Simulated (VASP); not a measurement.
A run of VASP 6.6.1:

File INCAR:

```
SYSTEM = Si7N
PREC     = Accurate       ! precision mode
ENCUT    = 600            ! plane-wave cutoff, eV
EDIFF    = 1E-6           ! SCF threshold, eV
ISMEAR   = 0              ! smearing method
SIGMA    = 0.1            ! smearing width, eV
LREAL    = .FALSE.        ! projectors in reciprocal space
LASPH    = .TRUE.         ! aspherical terms in the spheres
NELM     = 120            ! most SCF steps
ALGO     = Normal         ! electronic algorithm
ISIF     = 2              ! what is computed and relaxed
LWAVE    = .FALSE.        ! write WAVECAR
LCHARG   = .FALSE.        ! write CHGCAR
GGA      = PE             ! functional
NBANDS   = 47             ! bands
GGA_COMPAT= .FALSE.
```

The input KPOINTS:

```
Automatic mesh
0
G
  3 3 4
  0 0 0
```

File POSCAR:

```
Si7N
1.0
    7.3437352423      0.0000000000      0.0000000000
   -3.6718676212      6.3598612785      0.0000000000
    0.0000000000      0.0000000000      5.9053585093
Si N
14 2
Direct
    0.3333333333      0.6666666667      0.8230763124
    0.6550859234      0.8275429617      0.0019297991
    0.1724570383      0.8275429617      0.0019297991
    0.1724570383      0.3449140766      0.0019297991
    0.3733729595      0.1866864798      0.8996707478
    0.8133135202      0.6266270405      0.8996707478
    0.8133135202      0.1866864798      0.8996707478
    0.6666666667      0.3333333333      0.3230763124
    0.8275429617      0.6550859234      0.5019297991
    0.3449140766      0.1724570383      0.5019297991
    0.8275429617      0.1724570383      0.5019297991
    0.1866864798      0.3733729595      0.3996707478
    0.1866864798      0.8133135202      0.3996707478
    0.6266270405      0.8133135202      0.3996707478
    0.3333333333      0.6666666667      0.5021220469
    0.6666666667      0.3333333333      0.0021220469
```

Potentials or basis: VASP PAW PBE potentials, release 64 (Si, N).

Command:

```bash
$ cat potpaw_PBE.64/Si/POTCAR potpaw_PBE.64/N/POTCAR > POTCAR
$ mpirun -np 1 vasp_std > vasp.out
```

Hardware: 1 thread of Intel(R) Xeon(R) Processor (Emerald Rapids) (shared host).

Problem. Estimate the wall time of this run.

Solution. Run time: 3.5 min on 1 thread of Intel(R) Xeon(R) Processor (Emerald Rapids) (shared host), peak memory 0.47 GiB. Counts: scf iterations 18, k points 9.
